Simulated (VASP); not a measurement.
# Sc2BSb3 (P3m1) in VASP: further runs

Sc2BSb3 is run at these levels: PBE; tasks: single point.

Program: VASP 6.6.1. These are calculated values, not measurements. Logs are shortened: lines on timing, memory, paths and dates and some standing lists are left out, and cuts for length are marked.

## (1) The cell of the first run

It takes space group P3m1 (No. 156, trigonal). The conventional cell has a = 3.951 Å, b = 3.951 Å, c = 10.292 Å, α = 90.00°, β = 90.00°, γ = 120.00°. Within 3.5 Å of Sc (site symmetry 3m) lie 1 B at 2.64 Å and 6 Sb at 2.89 to 3.00 Å. Sc (site symmetry 3m) has 6 Sb at 2.87 to 2.95 Å and 6 Sc at 3.95 Å within 4.0 Å. B (site symmetry 3m) has 4 Sb at 2.27 to 2.39 Å and 1 Sc at 2.64 Å within 3.0 Å. Within 3.0 Å of Sb (site symmetry 3m) lie 1 B at 2.27 Å and 3 Sc at 2.95 Å. Sb (site symmetry 3m) has 3 B at 2.39 Å and 3 Sc at 3.00 Å within 3.2 Å. Sb (site symmetry 3m) has 6 Sc at 2.87 to 2.89 Å and 6 Sb at 3.95 Å within 4.0 Å.

## (2) Single point, PBE

Input file INCAR:

```
SYSTEM = Sc2BSb3
ALGO = Normal
EDIFF = 1E-6
ENCUT = 500
GGA = PE
GGA_COMPAT = .FALSE.
ISIF = 2
ISMEAR = 0
LASPH = .TRUE.
LCHARG = .TRUE.
LELF = .TRUE.
LREAL = .FALSE.
LVHAR = .TRUE.
LWAVE = .FALSE.
NBANDS = 29
NELM = 120
PREC = Accurate
SIGMA = 0.1
```

Input file KPOINTS:

```
k-points
0
G
  6 6 2
  0 0 0
```

Input file POSCAR:

```
Sc2BSb3
1.0
    3.9510648056      0.0000000000      0.0000000000
   -1.9755324028      3.4217224936      0.0000000000
    0.0000000000      0.0000000000     10.2921741006
Sc B Sb
2 1 3
Direct
    0.3333333333      0.6666666667      0.8315949461
    0.6666666667      0.3333333333      0.1727479647
    0.3333333333      0.6666666667      0.5746409567
    0.3333333333      0.6666666667      0.3541675660
    0.6666666667      0.3333333333      0.6426785762
    0.0000000000      0.0000000000      0.0041699903
```

Potentials or basis: VASP PAW PBE potentials, release 64 (Sc_sv, B, Sb).

On the command line:

```sh
> cat potpaw_PBE.64/Sc_sv/POTCAR potpaw_PBE.64/B/POTCAR potpaw_PBE.64/Sb/POTCAR > POTCAR
> mpirun -np 1 vasp_std > vasp.out
```

OUTCAR:

```text
SYSTEM = Sc2BSb3
   EDIFF = 1E-6
   ENCUT = 500
   GGA = PE
   ISIF = 2
   ISMEAR = 0
   LASPH = .TRUE.
   LREAL = .FALSE.
   NELM = 120
   PREC = Accurate

 ion  position               nearest neighbor table
   1  0.333  0.667  0.832-   3 2.64   6 2.89   6 2.89   6 2.89   5 3.00   5 3.00   5 3.00
   2  0.667  0.333  0.173-   6 2.87   6 2.87   6 2.87   4 2.95   4 2.95   4 2.95
   3  0.333  0.667  0.575-   4 2.27   5 2.39   5 2.39   5 2.39   1 2.64
   4  0.333  0.667  0.354-   3 2.27   2 2.95   2 2.95   2 2.95   5 3.74   5 3.74   5 3.74
   5  0.667  0.333  0.643-   3 2.39   3 2.39   3 2.39   1 3.00   1 3.00   1 3.00   4 3.74   4 3.74
                             4 3.74
   6  0.000  0.000  0.004-   2 2.87   2 2.87   2 2.87   1 2.89   1 2.89   1 2.89

  LATTYP: Found a hexagonal cell.
 ALAT       =     3.9510648056
 C/A-ratio  =     2.6049114877

  Lattice vectors:

 A1 = (   3.9510648056,   0.0000000000,   0.0000000000)
 A2 = (  -1.9755324028,   3.4217224936,   0.0000000000)
 A3 = (   0.0000000000,   0.0000000000,  10.2921741006)

Analysis of symmetry for initial positions (statically):
=====================================================================
 Subroutine PRICEL returns:
 Original cell was already a primitive cell.

 Routine SETGRP: Setting up the symmetry group for a
 hexagonal supercell.

 Subroutine GETGRP returns: Found  6 space group operations
 (whereof  6 operations were pure point group operations)
 out of a pool of 24 trial point group operations.

The static configuration has the point symmetry C_3v.

Analysis of symmetry for dynamics (positions and initial velocities):
=====================================================================
 Subroutine PRICEL returns:
 Original cell was already a primitive cell.

 Routine SETGRP: Setting up the symmetry group for a
 hexagonal supercell.

 Subroutine GETGRP returns: Found  6 space group operations
 (whereof  6 operations were pure point group operations)
 out of a pool of 24 trial point group operations.

The dynamic configuration has the point symmetry C_3v.

 Subroutine INISYM returns: Found  6 space group operations
 (whereof  6 operations are pure point group operations),
 and found     1 'primitive' translations

----------------------------------------------------------------------------------------

                                     Primitive cell

  volume of cell :     139.1445

  direct lattice vectors                    reciprocal lattice vectors
     3.951064806  0.000000000  0.000000000     0.253096330  0.146125234  0.000000000
    -1.975532403  3.421722494  0.000000000     0.000000000  0.292250468  0.000000000
     0.000000000  0.000000000 10.292174101     0.000000000  0.000000000  0.097161201

  length of vectors
     3.951064806  3.951064806 10.292174101     0.292250468  0.292250468  0.097161201

  position of ions in fractional coordinates (direct lattice)
     0.333333333  0.666666667  0.831594946
     0.666666667  0.333333333  0.172747965
     0.333333333  0.666666667  0.574640957
     0.333333333  0.666666667  0.354167566
     0.666666667  0.333333333  0.642678576
     0.000000000  0.000000000  0.004169990

  ion indices of the primitive-cell ions
   primitive index   ion index
                 1           1
                 2           2
                 3           3
                 4           4
                 5           5
                 6           6

----------------------------------------------------------------------------------------

 KPOINTS: k-points

Automatic generation of k-mesh.
 Grid dimensions read from file:
 generate k-points for:    6    6    2

 Generating k-lattice:

  Cartesian coordinates                     Fractional coordinates (reciprocal lattice)
     0.042182722  0.024354206  0.000000000     0.166666667  0.000000000  0.000000000
     0.000000000  0.048708411  0.000000000     0.000000000  0.166666667  0.000000000
     0.000000000  0.000000000  0.048580601     0.000000000  0.000000000  0.500000000

  Length of vectors
     0.048708411  0.048708411  0.048580601

  Shift w.r.t. Gamma in fractional coordinates (k-lattice)
     0.000000000  0.000000000  0.000000000

 Subroutine IBZKPT returns following result:
 ===========================================

 Found     14 irreducible k-points:

 Following reciprocal coordinates:
            Coordinates               Weight
  0.000000  0.000000  0.000000      1.000000
  0.166667 -0.000000  0.000000      6.000000
  0.333333  0.000000  0.000000      6.000000
  0.500000  0.000000  0.000000      3.000000
  0.166667  0.166667  0.000000      6.000000
  0.333333  0.166667  0.000000     12.000000
  0.333333  0.333333  0.000000      2.000000
  0.000000  0.000000  0.500000      1.000000
  0.166667 -0.000000  0.500000      6.000000
  0.333333  0.000000  0.500000      6.000000
  0.500000  0.000000  0.500000      3.000000
  0.166667  0.166667  0.500000      6.000000
  0.333333  0.166667  0.500000     12.000000
  0.333333  0.333333  0.500000      2.000000
   k-points           NKPTS =     14   k-points in BZ     NKDIM =     14   number of bands    NBANDS=     29
   number of dos      NEDOS =    301   number of ions     NIONS =      6
   total plane-waves  NPLWV =  72000
   dimension x,y,z NGX =    30 NGY =   30 NGZ =   80
   dimension x,y,z NGXF=    60 NGYF=   60 NGZF=  160
   ions per type =               2   1   3
   NGX,Y,Z   is equivalent  to a cutoff of  12.62, 12.62, 12.92 a.u.
   NGXF,Y,Z  is equivalent  to a cutoff of  25.25, 25.25, 25.84 a.u.
 SYSTEM =  Sc2BSb3
   PREC   = accura    normal or accurate (medium, high low for compatibility)
   ISTART =      0    job   : 0-new  1-cont  2-samecut
   ICHARG =      2    charge: 1-file 2-atom 10-const
   ISPIN  =      1    spin polarized calculation?
   LNONCOLLINEAR =      F non collinear calculations
   LSORBIT =      F    spin-orbit coupling
   LASPH  =      T    aspherical Exc in radial PAW
   ENCUT  =  500.0 eV  36.75 Ry    6.06 a.u.   7.20  7.20 18.77*2*pi/ulx,y,z
   NELM   =    120;   NELMIN=  2; NELMDL= -5     # of ELM steps
   EDIFF  = 0.1E-05   stopping-criterion for ELM
   LREAL  =      F    real-space projection
   EDIFFG = 0.1E-04   stopping-criterion for IOM
   NSW    =      0    number of steps for IOM
   IBRION =     -1    ionic relax: 0-MD 1-quasi-New 2-CG
   NFREE  =      0    steps in history (QN), initial steepest desc. (CG)
   ISIF   =      2    stress and relaxation
   ISYM   =      2    0-nonsym 1-usesym 2-fastsym
   POTIM  = 0.5000    time-step for ionic-motion
   TEBEG  =    0.0;   TEEND  =   0.0 temperature during run
   PSTRESS=    0.0 pullay stress
   NELECT =      40.0000    total number of electrons
   NUPDOWN=      -1.0000    fix difference up-down
   EMIN   =  10.00;   EMAX   =-10.00  energy-range for DOS
   EFERMI =   0.00;   METHOD = LEGACY
   ISMEAR =     0;   SIGMA  =   0.10  broadening in eV -4-tet -1-fermi 0-gaus
   EFERMI_NEDOS =   21; number of points for ismear=-14 and -15
   IALGO  =     38    algorithm
   IMIX   =      4    mixing-type and parameters
     AMIX     =   0.40;   BMIX     =  1.00
     AMIX_MAG =   1.60;   BMIX_MAG =  1.00
  volume/ion in A,a.u.               =      23.19       156.50
  Fermi-wavevector in a.u.,A,eV,Ry     =   1.080454  2.041761 15.883170  1.167380
  Thomas-Fermi vector in A             =   2.216445
   LORBIT       =      0    0 simple, 1 ext, 2 COOP (PROOUT), +10 PAW based schemes
   GGA     = PE    functional components
   LHFCALC =     F    Hartree Fock is set to
   AEXX    =    0.0000 exact exchange contribution
   IVDW    =     0    specifies the selected vdW correction
   LEPSILON=     F    determine dielectric tensor
   LRPA    =     F    only Hartree local field effects (RPA)
 non-spin polarized calculation
 Gauss-broadening in eV      SIGMA  =   0.10
  energy-cutoff  :      500.00
  volume of cell :      139.14
 maximum number of plane-waves:      3548
 NGX is ok and might be reduce to    30
   NGX = 15   NGY = 15   NGZ = 37

 number of electron      40.0000002 magnetization

 Free energy of the ion-electron system (eV)
  ---------------------------------------------------
  ext. energy  EPLUGINS =         0.00000000
  ---------------------------------------------------
  free energy    TOTEN  =       -33.42648739 eV

  energy without entropy =      -33.40611454  energy(sigma->0) =      -33.41630096

 E-fermi :   6.5038     XC(G=0):  -9.9667

 val. band max:        6.4871661266   @ k =   0.5000   0.0000   0.5000
 cond. band min:       6.5154194712   @ k =   0.3333   0.0000   0.5000
 fundamental gap:      0.0282533447
 Fermi energy:         6.5037943222

 k-point     1 :       0.0000    0.0000    0.0000
  band No.  band energies     occupation
      1     -43.5542      2.00000
      2     -43.2327      2.00000
      3     -22.2014      2.00000
      4     -22.1967      2.00000
      5     -22.1967      2.00000
      6     -21.8930      2.00000
[... 21 lines left out ...]
     28       8.3173      0.00000
     29       8.9172      0.00000

 k-point     2 :       0.1667   -0.0000    0.0000
  band No.  band energies     occupation
      1     -43.5533      2.00000
      2     -43.2318      2.00000
      3     -22.2097      2.00000
      4     -22.1997      2.00000
      5     -22.1983      2.00000
      6     -21.9065      2.00000
[... 21 lines left out ...]
     28       8.9369      0.00000
     29       9.0747      0.00000

 k-point     3 :       0.3333    0.0000    0.0000
  band No.  band energies     occupation
      1     -43.5515      2.00000
      2     -43.2299      2.00000
      3     -22.2353      2.00000
      4     -22.2056      2.00000
      5     -22.1921      2.00000
      6     -21.9331      2.00000
[... 318 lines left out ...]
      5     -22.1891      2.00000
      6     -21.9394      2.00000
[... 21 lines left out ...]
     28       8.9797      0.00000
     29       9.3615      0.00000

 k-point    14 :       0.3333    0.3333    0.5000
  band No.  band energies     occupation
      1     -43.5502      2.00000
      2     -43.2285      2.00000
      3     -22.2331      2.00000
      4     -22.2314      2.00000
      5     -22.1876      2.00000
      6     -21.9308      2.00000
[... 21 lines left out ...]
     28       8.9586      0.00000
     29       9.3398      0.00000

------------------------ aborting loop because EDIFF is reached ----------------------------------------

  FORCE on cell =-STRESS in cart. coord.  units (eV):
  Direction    XX          YY          ZZ          XY          YZ          ZX
  --------------------------------------------------------------------------------------
  -------------------------------------------------------------------------------------
  Total        0.0426749      0.0426749      0.1791420      0.0000000     -0.0000000      0.0000000
  in kB        0.4913799      0.4913799      2.0627282      0.0000000     -0.0000000      0.0000000
  external PRESSURE =       1.0151627 kB  Pullay stress =       0.0000000 kB

 VOLUME and BASIS-vectors are now :
 -----------------------------------------------------------------------------
  energy-cutoff  :      500.00
  volume of cell :      139.14
      direct lattice vectors                 reciprocal lattice vectors
     3.951064806  0.000000000  0.000000000     0.253096330  0.146125234  0.000000000
    -1.975532403  3.421722494  0.000000000     0.000000000  0.292250468  0.000000000
     0.000000000  0.000000000 10.292174101     0.000000000  0.000000000  0.097161201

 POSITION                                       TOTAL-FORCE (eV/Angst)
 -----------------------------------------------------------------------------------
     -0.00000      2.28115      8.55892         0.000000      0.000000      0.076701
      1.97553      1.14057      1.77795         0.000000     -0.000000      0.175550
     -0.00000      2.28115      5.91430        -0.000000      0.000000     -0.109837
     -0.00000      2.28115      3.64515        -0.000000      0.000000     -0.058722
      1.97553      1.14057      6.61456        -0.000000      0.000000      0.013897
      0.00000      0.00000      0.04292        -0.000000      0.000000     -0.097590
 -----------------------------------------------------------------------------------
    total drift:                                0.000000      0.000000      0.000023

  FREE ENERGIE OF THE ION-ELECTRON SYSTEM (eV)
  ---------------------------------------------------
  free  energy   TOTEN  =       -33.4264873883 eV

  energy  without entropy=      -33.4061145412  energy(sigma->0) =      -33.41630096
```

It took 2.5 min on 1 thread of Intel Xeon (Emerald Rapids), shared host; peak memory 0.27 GiB.

What came out:

```yaml
Free_energy: -33.4265 eV
Pressure: 0.1 GPa
Largest_force: 0.176 eV/Å
Band_gap_on_the_k_mesh: zero (bands 20 and 21 overlap by 0.73 eV)
```

Forces in eV/Å, atoms in the order of the input:
```
Sc   0.000  0.000  0.077
Sc   0.000  0.000  0.176
B    0.000  0.000 -0.110
Sb   0.000  0.000 -0.059
Sb   0.000  0.000  0.014
Sb   0.000  0.000 -0.098
```

Stress tensor (GPa, compression positive):
```
0.05 0.00 0.00
0.00 0.05 0.00
0.00 0.00 0.21
```

Caveat: spin-orbit coupling is left out, which moves the levels of the heavy elements.

## (3) Single point, PBE (21.66 Å³/atom)

This run uses another cell than the first one, of 21.66 Å³/atom.

Input file INCAR:

```
PREC = Accurate
ENCUT = 520
EDIFF = 1E-6
ISMEAR = 0
SIGMA = 0.1
LREAL = False
LASPH = True
NELM = 80
ALGO = Normal
ISIF = 2
LWAVE = False
LCHARG = False
GGA = PE
NBANDS = 29
```

Input file KPOINTS:

```
regular mesh
0
Gamma
  12 12 4
```

Input file POSCAR:

```
Sc2BSb3
1.0
    3.8059388080      0.0000000000      0.0000000000
   -1.9029694040      3.2960396930      0.0000000000
    0.0000000000      0.0000000000     10.3604397569
Sc B Sb
2 1 3
Direct
    0.3333333333      0.6666666667      0.8324359146
    0.6666666667      0.3333333333      0.1740821407
    0.3333333333      0.6666666667      0.5706057365
    0.3333333333      0.6666666667      0.3559778049
    0.6666666667      0.3333333333      0.6426056647
    0.0000000000      0.0000000000      0.0042927387
```

Potentials or basis: VASP PAW PBE potentials, release 64 (Sc_sv, B, Sb).

On the command line:

```sh
> cat potpaw_PBE.64/Sc_sv/POTCAR potpaw_PBE.64/B/POTCAR potpaw_PBE.64/Sb/POTCAR > POTCAR
> mpirun -np 1 vasp_std > vasp.out
```

Run time: 2.3 min. Hardware: 1 thread of Intel Xeon 6975P-C (Granite Rapids), shared host; peak memory 0.4 GiB.

Results (log left out):

- Free energy: -33.2937 eV
- Pressure: 4.7 GPa
- Largest force: 0.052 eV/Å
- Band gap on the k mesh: zero (bands 20 and 21 overlap by 1.04 eV)

Forces on the atoms (eV/Å):
```
Sc   0.000  0.000 -0.007
Sc   0.000  0.000  0.008
B    0.000  0.000  0.033
Sb   0.000  0.000 -0.052
Sb   0.000  0.000  0.017
Sb   0.000  0.000  0.001
```

Stress tensor (GPa, compression positive):
```
4.67 0.00 0.00
0.00 4.67 0.00
0.00 0.00 4.84
```

Levels at points of the mesh, in eV from the Fermi level:
```tsv
k point	band 16	band 17	band 18	band 19	band 20	band 21	band 22	band 23	band 24	band 25
(0.00, 0.00, 0.00)	-0.81	-0.81	-0.59	0.33	0.62	0.64	0.64	1.43	1.43	1.69
(0.50, 0.00, 0.00)	-3.43	-2.73	-1.92	-1.25	-0.94	-0.15	0.51	1.43	2.00	2.29
(0.00, 0.00, 0.50)	-2.05	-0.58	-0.58	0.25	0.25	0.33	1.23	1.23	1.38	1.71
(0.50, 0.00, 0.50)	-3.57	-2.76	-2.27	-1.34	-0.58	0.13	0.31	1.71	1.72	2.23
```

Caveat: the cell stands under pressure; spin-orbit coupling is left out, which moves the levels of the heavy elements.

## (4) Single point, PBE

This run uses another cell than the first one, of 23.04 Å³/atom.

Input file INCAR:

```
  PREC = Accurate
  ENCUT = 520
  EDIFF = 1E-6
  ISMEAR = 0
  SIGMA = 0.1
  LREAL = F
  LASPH = T
  NELM = 60
  ALGO = Normal
  ISIF = 2
  LWAVE = F
  LCHARG = F
  GGA = PE
  NBANDS = 29
```

KPOINTS is that of step 3.

Input file POSCAR:

```
Sc2BSb3
1.0
    3.9172495807      0.0000000000      0.0000000000
   -1.9586247904      3.3924376499      0.0000000000
    0.0000000000      0.0000000000     10.4042661547
Sc B Sb
2 1 3
Direct
    0.3333333333      0.6666666667      0.8329384465
    0.6666666667      0.3333333333      0.1742503497
    0.3333333333      0.6666666667      0.5710722535
    0.3333333333      0.6666666667      0.3544882126
    0.6666666667      0.3333333333      0.6429277549
    0.0000000000      0.0000000000      0.0043229829
```

Potentials or basis: VASP PAW PBE potentials, release 64 (Sc_sv, B, Sb).

On the command line:

```sh
> cat potpaw_PBE.64/Sc_sv/POTCAR potpaw_PBE.64/B/POTCAR potpaw_PBE.64/Sb/POTCAR > POTCAR
> mpirun -np 1 vasp_std > vasp.out
```

OUTCAR:

```text
PREC = Accurate
   ENCUT = 520
   EDIFF = 1E-6
   ISMEAR = 0
   LREAL = F
   LASPH = T
   NELM = 60
   ISIF = 2
   GGA = PE

 ion  position               nearest neighbor table
   1  0.333  0.667  0.833-   3 2.72   6 2.88   6 2.88   6 2.88   5 3.00   5 3.00   5 3.00
   2  0.667  0.333  0.174-   6 2.87   6 2.87   6 2.87   4 2.94   4 2.94   4 2.94
   3  0.333  0.667  0.571-   4 2.25   5 2.38   5 2.38   5 2.38   1 2.72
   4  0.333  0.667  0.354-   3 2.25   2 2.94   2 2.94   2 2.94   5 3.76   5 3.76   5 3.76
   5  0.667  0.333  0.643-   3 2.38   3 2.38   3 2.38   1 3.00   1 3.00   1 3.00   4 3.76   4 3.76
                             4 3.76
   6  0.000  0.000  0.004-   2 2.87   2 2.87   2 2.87   1 2.88   1 2.88   1 2.88
[... 977 lines left out ...]
  Total        0.0728323      0.0728323      0.2111876     -0.0000000      0.0000000     -0.0000000
  in kB        0.8439758      0.8439758      2.4472278     -0.0000000      0.0000000     -0.0000000
  external PRESSURE =       1.3783931 kB  Pullay stress =       0.0000000 kB

 VOLUME and BASIS-vectors are now :
 -----------------------------------------------------------------------------
  energy-cutoff  :      520.00
  volume of cell :      138.26
      direct lattice vectors                 reciprocal lattice vectors
     3.917249581  0.000000000  0.000000000     0.255281156  0.147386644  0.000000000
    -1.958624790  3.392437650  0.000000000     0.000000000  0.294773288  0.000000000
     0.000000000  0.000000000 10.404266155     0.000000000  0.000000000  0.096114419

 POSITION                                       TOTAL-FORCE (eV/Angst)
 -----------------------------------------------------------------------------------
     -0.00000      2.26163      8.66611         0.000000     -0.000000     -0.008925
      1.95862      1.13081      1.81295        -0.000000      0.000000      0.005295
     -0.00000      2.26163      5.94159        -0.000000     -0.000000      0.034659
     -0.00000      2.26163      3.68819        -0.000000     -0.000000     -0.040437
      1.95862      1.13081      6.68919        -0.000000     -0.000000      0.004540
      0.00000      0.00000      0.04498         0.000000     -0.000000      0.004869
 -----------------------------------------------------------------------------------
    total drift:                                0.000000      0.000000      0.001502

  FREE ENERGIE OF THE ION-ELECTRON SYSTEM (eV)
  ---------------------------------------------------
  free  energy   TOTEN  =       -33.4127364944 eV

  energy  without entropy=      -33.3964133672  energy(sigma->0) =      -33.40457493
```

stdout:

```text
POSCAR found type information on POSCAR ScB Sb
 POSCAR found :  3 types and       6 ions
 scaLAPACK will be used
 LDA part: xc-table for (Slater+PW92), standard interpolation
 POSCAR, INCAR and KPOINTS ok, starting setup
 FFT: planning ... GRIDC
 FFT: planning ... GRID_SOFT
 FFT: planning ... GRID
 WAVECAR not read
 entering main loop
```

Run time: 3.1 min. Hardware: 1 thread of Intel Xeon 6975P-C (Granite Rapids), shared host; peak memory 0.42 GiB.

What came out:

```yaml
Free_energy: -33.4127 eV
Pressure: 0.1 GPa
Largest_force: 0.040 eV/Å
Band_gap_on_the_k_mesh: zero (bands 20 and 21 overlap by 0.90 eV)
```

Forces on the atoms (eV/Å):
```
Sc   0.000  0.000 -0.009
Sc   0.000  0.000  0.005
B    0.000  0.000  0.035
Sb   0.000  0.000 -0.040
Sb   0.000  0.000  0.005
Sb   0.000  0.000  0.005
```

Caveat: spin-orbit coupling is left out, which moves the levels of the heavy elements.

(Part 1 of 2 ends here.)

The gap in the log of VASP goes by the Fermi energy; the results here count the filled bands.